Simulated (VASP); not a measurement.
Set up this calculation in VASP 6.6.1, as the native input.

- Task: single point
- Functional: PBE
- Potentials or basis: VASP PAW PBE potentials, release 64 (Pr_3, B), 4f in core
- Cutoff: 500 eV
- k mesh: 6 × 6 × 8
- Occupations: gaussian, width 0.1 eV
- Spin: no spin polarisation
- Dipole correction: no
- Further INCAR settings: ALGO = Normal; EDIFF = 1e-06; NBANDS = 34

The structure of Pr2B lies in POSCAR:

```
Pr2B
1.0
    7.0307000910      0.0000000000      0.0000000000
   -3.5153500455      6.0887648852      0.0000000000
    0.0000000000      0.0000000000      3.7503220027
Pr B
4 2
Direct
    0.0000000000      0.5000000000      0.5000000000
    0.5000000000      0.0000000000      0.5000000000
    0.5000000000      0.5000000000      0.5000000000
    0.0000000000      0.0000000000      0.0000000000
    0.6666666667      0.3333333333      0.0000000000
    0.3333333333      0.6666666667      0.0000000000
```

The cell was generated, and may not be a known phase.

These files were run (other wordings do the same):

INCAR

```
SYSTEM = Pr2B
PREC = Accurate ; ENCUT = 500
EDIFF = 1E-6 ; ISMEAR = 0
SIGMA = 0.1 ; LREAL = .False.
LASPH = .True. ; NELM = 200
ALGO = Normal ; ISIF = 2
LWAVE = .False. ; LCHARG = .True.
GGA = PE ; LELF = .True.
LVHAR = .True. ; NBANDS = 34
GGA_COMPAT = .False. ; LMAXMIX = 6
```

KPOINTS

```
regular mesh
0
Gamma
  6 6 8
  0 0 0
```

Potentials or basis: VASP PAW PBE potentials, release 64 (Pr_3, B), 4f in core.

Run with:

```bash
$ cat potpaw_PBE.64/Pr_3/POTCAR potpaw_PBE.64/B/POTCAR > POTCAR
$ mpirun -np 1 vasp_std > vasp.out
```

It gave:

```
Pressure               : 0.0 GPa
Band gap on the k mesh : zero (bands 25 and 26 overlap by 1.08 eV)
```

Caveat: spin-orbit coupling is left out, which moves the levels of the heavy elements; the 4f electrons are frozen in the core, so they carry no moment and show no levels.

It took 2.4 min on 1 thread of Intel(R) Xeon(R) 6975P-C (Granite Rapids) (shared host), peak memory 0.34 GiB.
